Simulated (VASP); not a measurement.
# Lu2BiN2 (I4/mmm) in VASP: a series of runs

Aim: see how the results for Lu2BiN2 move with the level of theory and the settings. Levels: PBE+D4, PBE. Tasks: single point, relaxation of cell and atoms.

All numbers are computed with VASP 6.6.1; they aren't measurements. Logs are shortened: lines on timing, memory, paths and dates and some standing lists are left out, and cuts for length are marked.

**1. The cell of the first run**

The structure is tetragonal, space group I4/mmm (No. 139). The conventional cell has a = 4.099 Å, b = 4.099 Å, c = 11.065 Å, α = 90.00°, β = 90.00°, γ = 90.00°. Within 2.9 Å of N (site symmetry -4m2) lie 4 Lu at 2.20 Å and 4 N at 2.90 Å. Within 2.9 Å of Lu (site symmetry 4mm) lie 4 N at 2.20 Å. Within 4.5 Å of Bi (site symmetry 4/mmm) lie 8 N at 3.44 Å and 10 Lu at 3.50 to 3.58 Å and 4 Bi at 4.10 Å.

**2. Single point, PBE+D4**

File INCAR:

```
ALGO = Normal
EDIFF = 1E-6
ENCUT = 520
GGA = PE
ISIF = 2
ISMEAR = -4
IVDW = 13
LASPH = T
LCHARG = T
LELF = T
LREAL = F
LVHAR = T
LWAVE = F
NBANDS = 46
NELM = 100
PREC = Accurate
SIGMA = 0.1
```

File KPOINTS:

```
k-points
0
Gamma
  5 5 5
```

File POSCAR:

```
Lu2BiN2
1.0
    0.0000000000      4.0987881789     -0.0000001627
    4.0987881789      0.0000000000     -0.0000001627
    2.0493938698      2.0493938698     -5.5323001184
N Lu Bi
2 2 1
Direct
    0.2500000000      0.7500000000      0.5000000000
    0.7500000000      0.2500000000      0.5000000000
    0.3233574496      0.3233574496      0.3532851008
    0.6766425504      0.6766425504      0.6467148992
    0.0000000000      0.0000000000      0.0000000000
```

Potentials or basis: VASP PAW PBE potentials, release 64 (N, Lu, Bi_d).

Run with:

```console
$ cat potpaw_PBE.64/N/POTCAR potpaw_PBE.64/Lu/POTCAR potpaw_PBE.64/Bi_d/POTCAR > POTCAR
$ mpirun -np 1 vasp_std > vasp.out
```

OUTCAR:

```text
EDIFF = 1E-6
   ENCUT = 520
   GGA = PE
   ISIF = 2
   ISMEAR = -4
   IVDW = 13
   LASPH = T
   LREAL = F
   NELM = 100
   PREC = Accurate

 ion  position               nearest neighbor table
   1  0.250  0.750  0.500-   3 2.20   4 2.20   3 2.20   4 2.20
   2  0.750  0.250  0.500-   3 2.20   4 2.20   3 2.20   4 2.20
   3  0.323  0.323  0.353-   1 2.20   2 2.20   1 2.20   2 2.20   4 3.32   4 3.32   4 3.32   4 3.32
                             5 3.50   5 3.50   5 3.50   5 3.50   5 3.58
   4  0.677  0.677  0.647-   1 2.20   2 2.20   1 2.20   2 2.20   3 3.32   3 3.32   3 3.32   3 3.32
                             5 3.50   5 3.50   5 3.50   5 3.50   5 3.58
   5  0.000  0.000  0.000-   3 3.50   4 3.50   4 3.50   4 3.50   3 3.50   3 3.50   4 3.50   3 3.50
                             3 3.58   4 3.58

  LATTYP: Found a body centered tetragonal cell.
 ALAT       =     4.0987881789
 C/A-ratio  =     2.6994807803

  Lattice vectors:

 A1 = (  -2.0493938698,   2.0493943091,   5.5322999557)
 A2 = (   2.0493943091,  -2.0493938698,   5.5322999557)
 A3 = (   2.0493938698,   2.0493938698,  -5.5323001184)

Analysis of symmetry for initial positions (statically):
=====================================================================
 Subroutine PRICEL returns:
 Original cell was already a primitive cell.

 Routine SETGRP: Setting up the symmetry group for a
 body centered tetragonal supercell.

 Subroutine GETGRP returns: Found 16 space group operations
 (whereof 16 operations were pure point group operations)
 out of a pool of 16 trial point group operations.

The static configuration has the point symmetry D_4h.

Analysis of symmetry for dynamics (positions and initial velocities):
=====================================================================
 Subroutine PRICEL returns:
 Original cell was already a primitive cell.

 Routine SETGRP: Setting up the symmetry group for a
 body centered tetragonal supercell.

 Subroutine GETGRP returns: Found 16 space group operations
 (whereof 16 operations were pure point group operations)
 out of a pool of 16 trial point group operations.

The dynamic configuration has the point symmetry D_4h.

 Subroutine INISYM returns: Found 16 space group operations
 (whereof 16 operations are pure point group operations),
 and found     1 'primitive' translations

----------------------------------------------------------------------------------------

                                     Primitive cell

  volume of cell :      92.9430

  direct lattice vectors                    reciprocal lattice vectors
     0.000000000  4.098788179 -0.000000163     0.000000004  0.243974553  0.090378315
     4.098788179  0.000000000 -0.000000163     0.243974553  0.000000004  0.090378315
     2.049393870  2.049393870 -5.532300118    -0.000000007 -0.000000007 -0.180756649

  length of vectors
     4.098788179  4.098788179  6.245508391     0.260176522  0.260176522  0.180756649

  position of ions in fractional coordinates (direct lattice)
     0.250000000  0.750000000  0.500000000
     0.750000000  0.250000000  0.500000000
     0.323357450  0.323357450  0.353285101
     0.676642550  0.676642550  0.646714899
     0.000000000  0.000000000  0.000000000

  ion indices of the primitive-cell ions
   primitive index   ion index
                 1           1
                 2           2
                 3           3
                 4           4
                 5           5

----------------------------------------------------------------------------------------

 KPOINTS: k-points

Automatic generation of k-mesh.
 Grid dimensions read from file:
 generate k-points for:    5    5    5

 Generating k-lattice:

  Cartesian coordinates                     Fractional coordinates (reciprocal lattice)
     0.000000001  0.048794911  0.018075663     0.200000000  0.000000000  0.000000000
     0.048794911  0.000000001  0.018075663     0.000000000  0.200000000  0.000000000
    -0.000000001 -0.000000001 -0.036151330     0.000000000  0.000000000  0.200000000

  Length of vectors
     0.052035304  0.052035304  0.036151330

  Shift w.r.t. Gamma in fractional coordinates (k-lattice)
     0.000000000  0.000000000  0.000000000

 TETIRR: Found    299 inequivalent tetrahedra from      750

 Subroutine IBZKPT returns following result:
 ===========================================

 Found     18 irreducible k-points:

 Following reciprocal coordinates:
            Coordinates               Weight
  0.000000  0.000000  0.000000      1.000000
  0.200000  0.000000  0.000000      8.000000
  0.400000  0.000000  0.000000      8.000000
  0.200000  0.200000  0.000000      8.000000
  0.400000  0.200000  0.000000     16.000000
 -0.400000  0.200000 -0.000000     16.000000
[... 10 lines left out ...]
 -0.000000 -0.000000  0.400000      2.000000
 -0.200000 -0.000000  0.400000      4.000000
   k-points           NKPTS =     18   k-points in BZ     NKDIM =     18   number of bands    NBANDS=     46
   number of dos      NEDOS =    301   number of ions     NIONS =      5
   total plane-waves  NPLWV =  43200
   dimension x,y,z NGX =    30 NGY =   30 NGZ =   48
   dimension x,y,z NGXF=    60 NGYF=   60 NGZF=   96
   ions per type =               2   2   1
   NGX,Y,Z   is equivalent  to a cutoff of  12.17, 12.17, 12.78 a.u.
   NGXF,Y,Z  is equivalent  to a cutoff of  24.34, 24.34, 25.55 a.u.
 SYSTEM =  unknown system
   PREC   = accura    normal or accurate (medium, high low for compatibility)
   ISTART =      0    job   : 0-new  1-cont  2-samecut
   ICHARG =      2    charge: 1-file 2-atom 10-const
   ISPIN  =      1    spin polarized calculation?
   LNONCOLLINEAR =      F non collinear calculations
   LSORBIT =      F    spin-orbit coupling
   LASPH  =      T    aspherical Exc in radial PAW
   ENCUT  =  520.0 eV  38.22 Ry    6.18 a.u.   7.62  7.62 11.61*2*pi/ulx,y,z
   NELM   =    100;   NELMIN=  2; NELMDL= -5     # of ELM steps
   EDIFF  = 0.1E-05   stopping-criterion for ELM
   LREAL  =      F    real-space projection
   EDIFFG = 0.1E-04   stopping-criterion for IOM
   NSW    =      0    number of steps for IOM
   IBRION =     -1    ionic relax: 0-MD 1-quasi-New 2-CG
   NFREE  =      0    steps in history (QN), initial steepest desc. (CG)
   ISIF   =      2    stress and relaxation
   ISYM   =      2    0-nonsym 1-usesym 2-fastsym
   POTIM  = 0.5000    time-step for ionic-motion
   TEBEG  =    0.0;   TEEND  =   0.0 temperature during run
   PSTRESS=    0.0 pullay stress
   NELECT =      75.0000    total number of electrons
   NUPDOWN=      -1.0000    fix difference up-down
   EMIN   =  10.00;   EMAX   =-10.00  energy-range for DOS
   EFERMI =   0.00;   METHOD = LEGACY
   ISMEAR =    -4;   SIGMA  =   0.10  broadening in eV -4-tet -1-fermi 0-gaus
   EFERMI_NEDOS =   21; number of points for ismear=-14 and -15
   IALGO  =     38    algorithm
   IMIX   =      4    mixing-type and parameters
     AMIX     =   0.40;   BMIX     =  1.00
     AMIX_MAG =   1.60;   BMIX_MAG =  1.00
  volume/ion in A,a.u.               =      18.59       125.44
  Fermi-wavevector in a.u.,A,eV,Ry     =   1.524134  2.880195 31.606104  2.322983
  Thomas-Fermi vector in A             =   2.632482
   LORBIT       =      0    0 simple, 1 ext, 2 COOP (PROOUT), +10 PAW based schemes
   GGA     = PE    functional components
   LHFCALC =     F    Hartree Fock is set to
   AEXX    =    0.0000 exact exchange contribution
   IVDW    =    13    specifies the selected vdW correction
   LEPSILON=     F    determine dielectric tensor
   LRPA    =     F    only Hartree local field effects (RPA)
 non-spin polarized calculation
 Fermi weights with tetrahedron method witout Bloechl corrections
  energy-cutoff  :      520.00
  volume of cell :       92.94
 maximum number of plane-waves:      2515
   NGX = 15   NGY = 15   NGZ = 23

 number of electron      74.9999995 magnetization

 Free energy of the ion-electron system (eV)
  ---------------------------------------------------
  ext. energy  EPLUGINS =         0.00000000
  ---------------------------------------------------
  free energy    TOTEN  =       -33.58310109 eV

  energy without entropy =      -33.58310109  energy(sigma->0) =      -33.58310109

 E-fermi :   4.4072     XC(G=0): -11.1400

 val. band max:        4.9162128141   @ k =  -0.0000  -0.0000   0.2000
 cond. band min:       4.3306771647   @ k =   0.2000   0.2000   0.0000
 fundamental gap:     -0.5855356494
 Fermi energy:         4.4071994613

 k-point     1 :       0.0000    0.0000    0.0000
  band No.  band energies     occupation
      1     -50.3279      2.00000
      2     -50.2870      2.00000
      3     -21.3811      2.00000
      4     -21.1815      2.00000
      5     -21.1814      2.00000
      6     -21.1268      2.00000
[... 38 lines left out ...]
     45      10.9162      0.00000
     46      10.9474      0.00000

 k-point     2 :       0.2000    0.0000    0.0000
  band No.  band energies     occupation
      1     -50.3235      2.00000
      2     -50.2904      2.00000
      3     -21.3889      2.00000
      4     -21.2776      2.00000
      5     -21.1505      2.00000
      6     -21.0675      2.00000
[... 38 lines left out ...]
     45      10.4557      0.00000
     46      11.0820      0.00000

 k-point     3 :       0.4000    0.0000    0.0000
  band No.  band energies     occupation
      1     -50.3126      2.00000
      2     -50.2999      2.00000
      3     -21.4070      2.00000
      4     -21.3744      2.00000
      5     -21.0720      2.00000
      6     -21.0246      2.00000
[... 38 lines left out ...]
     45      10.0716      0.00000
     46      11.0159      0.00000

 k-point     4 :       0.2000    0.2000    0.0000
  band No.  band energies     occupation
      1     -50.3198      2.00000
      2     -50.2933      2.00000
      3     -21.3912      2.00000
      4     -21.2744      2.00000
      5     -21.2454      2.00000
      6     -21.0101      2.00000
[... 626 lines left out ...]
     45      10.5663      0.00000
     46      10.6333      0.00000

 k-point    17 :      -0.0000   -0.0000    0.4000
  band No.  band energies     occupation
      1     -50.3271      2.00000
      2     -50.2878      2.00000
      3     -21.3439      2.00000
      4     -21.1831      2.00000
      5     -21.1831      2.00000
      6     -21.1669      2.00000
[... 38 lines left out ...]
     45      10.7746      0.00000
     46      10.8653      0.00000

 k-point    18 :      -0.2000   -0.0000    0.4000
  band No.  band energies     occupation
      1     -50.3227      2.00000
      2     -50.2912      2.00000
      3     -21.3546      2.00000
      4     -21.2977      2.00000
      5     -21.1531      2.00000
      6     -21.0903      2.00000
[... 38 lines left out ...]
     45      10.5992      0.00000
     46      10.7189      0.00000

------------------------ aborting loop because EDIFF is reached ----------------------------------------

  DFT-D4 for vdW energy calculation

  Edisp (eV):   -1.53217

  FORCE on cell =-STRESS in cart. coord.  units (eV):
  Direction    XX          YY          ZZ          XY          YZ          ZX
  --------------------------------------------------------------------------------------
  -------------------------------------------------------------------------------------
  Total       0.43725     0.43725     0.12993     0.00000    -0.00000    -0.00000
  in kB       7.53747     7.53747     2.23971     0.00000    -0.00000    -0.00000
  external pressure =        5.77 kB  Pullay stress =        0.00 kB

 VOLUME and BASIS-vectors are now :
 -----------------------------------------------------------------------------
  energy-cutoff  :      520.00
  volume of cell :       92.94
      direct lattice vectors                 reciprocal lattice vectors
     0.000000000  4.098788179 -0.000000163     0.000000004  0.243974553  0.090378315
     4.098788179  0.000000000 -0.000000163     0.243974553  0.000000004  0.090378315
     2.049393870  2.049393870 -5.532300118    -0.000000007 -0.000000007 -0.180756649

 POSITION                                       TOTAL-FORCE (eV/Angst)
 -----------------------------------------------------------------------------------
      4.09879      2.04939     -2.76615        -0.000000      0.000000      0.000000
      2.04939      4.09879     -2.76615         0.000000     -0.000000      0.000000
      2.04939      2.04939     -1.95448         0.000000      0.000000      0.126340
      4.09879      4.09879     -3.57782        -0.000000     -0.000000     -0.126340
      0.00000      0.00000      0.00000        -0.000000     -0.000000      0.000000
 -----------------------------------------------------------------------------------
    total drift:                                0.000000      0.000000     -0.000000

  FREE ENERGIE OF THE ION-ELECTRON SYSTEM (eV)
  ---------------------------------------------------
  free  energy   TOTEN  =       -35.1152731924 eV

  energy  without entropy=      -35.1152731924  energy(sigma->0) =      -35.11527319
```

Run time: 2.1 min. Hardware: 1 thread of Oxide Virtual Turin-like, shared host; peak memory 0.21 GiB.

What came out:

```yaml
Free_energy: -35.1153 eV
Pressure: 0.6 GPa
Largest_force: 0.126 eV/Å
Band_gap_on_the_k_mesh: zero (an odd number of electrons rules out a gap without spin polarisation)
Dispersion_energy_per_atom: -0.306 eV
```

Forces in eV/Å, atoms in the order of the input:
```
N    0.000  0.000  0.000
N    0.000  0.000  0.000
Lu   0.000  0.000  0.126
Lu   0.000  0.000 -0.126
Bi   0.000  0.000  0.000
```

Levels at points of the mesh, in eV from the Fermi level:
| k point | band 35 | band 36 | band 37 | band 38 | band 39 | band 40 |
| --- | --- | --- | --- | --- | --- | --- |
| (0.00, 0.00, 0.00) | -1.06 | -1.06 | 0.93 | 0.93 | 1.49 | 1.82 |

Caveat: spin-orbit coupling is left out, which moves the levels of the heavy elements; tetrahedron occupations give inexact forces and stress in metals.

[end of part 1 of 2]

The gap in the log of VASP goes by the Fermi energy; the results here count the filled bands.